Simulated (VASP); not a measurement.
Write the native input for VASP 6.6.1 that does the following.

```yaml
Task: single point
Functional: r2SCAN
Potentials_or_basis: VASP PAW PBE potentials, release 64 (Ba_sv, Zn, P, F)
Cutoff: 520 eV
k_mesh: 6 × 6 × 2
Occupations: gaussian, width 0.01 eV
Spin: no spin polarisation
Dipole_correction: no
Further_INCAR_settings: ALGO = Normal; EDIFF = 1e-06; NBANDS = 44
```

BaZnPF:

```
CELL_PARAMETERS angstrom
4.22350 0.00000 0.00000
0.00000 4.22350 0.00000
0.00000 0.00000 9.67956
ATOMIC_POSITIONS crystal
Ba 0.50000 0.00000 0.33119
Ba 0.00000 0.50000 0.66881
Zn 0.50000 0.50000 0.00000
Zn 0.00000 0.00000 0.00000
P 0.00000 0.50000 0.14688
P 0.50000 0.00000 0.85312
F 0.50000 0.50000 0.50000
F 0.00000 0.00000 0.50000
```

These files were run (other wordings do the same):

POSCAR

```
BaZnPF
1.0
    4.2235047090      0.0000000000      0.0000000000
    0.0000000000      4.2235047090      0.0000000000
    0.0000000000      0.0000000000      9.6795624778
Ba Zn P F
2 2 2 2
Direct
    0.5000000000      0.0000000000      0.3311857407
    0.0000000000      0.5000000000      0.6688142593
    0.5000000000      0.5000000000      0.0000000000
    0.0000000000      0.0000000000      0.0000000000
    0.0000000000      0.5000000000      0.1468826657
    0.5000000000      0.0000000000      0.8531173343
    0.5000000000      0.5000000000      0.5000000000
    0.0000000000      0.0000000000      0.5000000000
```

INCAR.step1

```
PREC = Accurate ; ENCUT = 520
ISMEAR = 0 ; SIGMA = 0.01
LREAL = False ; LASPH = True
NELM = 80 ; NBANDS = 44
GGA = PE ; ALGO = Normal
EDIFF = 1E-4 ; LWAVE = True
LCHARG = False
```

INCAR.step2

```
PREC = Accurate ; ENCUT = 520
EDIFF = 1E-6 ; ISMEAR = 0
SIGMA = 0.01 ; LREAL = False
LASPH = True ; NELM = 80
ALGO = Normal ; ISIF = 2
LWAVE = False ; LCHARG = False
METAGGA = R2SCAN ; LMIXTAU = True
NBANDS = 44 ; ISTART = 1
```

KPOINTS

```
regular mesh
0
Gamma
  6 6 2
```

Potentials or basis: VASP PAW PBE potentials, release 64 (Ba_sv, Zn, P, F).

Run with:

```console
$ cat potpaw_PBE.64/Ba_sv/POTCAR potpaw_PBE.64/Zn/POTCAR potpaw_PBE.64/P/POTCAR potpaw_PBE.64/F/POTCAR > POTCAR
$ cp INCAR.step1 INCAR
$ mpirun -np 1 vasp_std > vasp.out
$ cp INCAR.step2 INCAR
$ mpirun -np 1 vasp_std > vasp.out
```

It gave:

The pressure is -2.9 GPa. The largest force is 0.305 eV/Å and the band gap on the k mesh is 0.74 eV.

Caveat: semilocal functionals underestimate gaps, and a narrow one can read as zero; the PAW data sets were made with another functional, which shifts forces and pressure a little; spin-orbit coupling is left out, which moves the levels of the heavy elements.

Run time: 3.8 min on 1 thread of Intel(R) Xeon(R) 6975P-C (Granite Rapids) (shared host), peak memory 0.38 GiB.
